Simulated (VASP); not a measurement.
Ni:

```
Ni
1.0
     0.00000    1.70472    1.70472
     1.70472    0.00000    1.70472
     1.70472    1.70472    0.00000
Ni
1
Direct
  0.00000 0.00000 0.00000
```

```yaml
Program: VASP 6.6.1
Task: relaxation of cell and atoms
Functional: r2SCAN
Potentials_or_basis: VASP PAW PBE potentials, release 64 (Ni)
Cutoff: 600 eV
k_mesh: 9 × 9 × 9
Occupations: methfessel-paxton, width 0.0173 eV
Spin: no spin polarisation
```

At the start: pressure 12.1 GPa; volume 9.91 Å³/atom.

Question: Where does the relaxation end?

Answer: Over 3 steps the energy falls by 16.9 meV/atom and the volume is 10.39 Å³/atom (+4.8 %); space group Fm-3m (No. 225, to 0.05 Å).

Step by step:
```
step  energy change (eV)  largest force (eV/Å)  pressure (GPa)  volume (Å³)
   1              0.0000                0.0000           12.09         9.91
   2              0.0081                0.0000          -11.79        11.02
   3             -0.0169                0.0000           -0.05        10.39
```

Final structure:
```yaml
crystal:
  lattice:
    - [0.00001, 1.73173, 1.73173]
    - [1.73173, 0.00001, 1.73173]
    - [1.73173, 1.73173, 0.00001]
  atoms:
    - { symbol: Ni, position: [0.00000, 0.00000, 0.00000] }
```

Caveat: the PAW data sets were made with another functional, which shifts forces and pressure a little; the run has no spin polarisation.

Time and hardware: the r2SCAN cell relaxation behind this took 2.6 min (wall time) on one MPI rank of Intel Xeon 6975P-C (Granite Rapids). Command: `mpirun -np 1 vasp_std > vasp.out`. The host was shared with other jobs, which can slow a run.
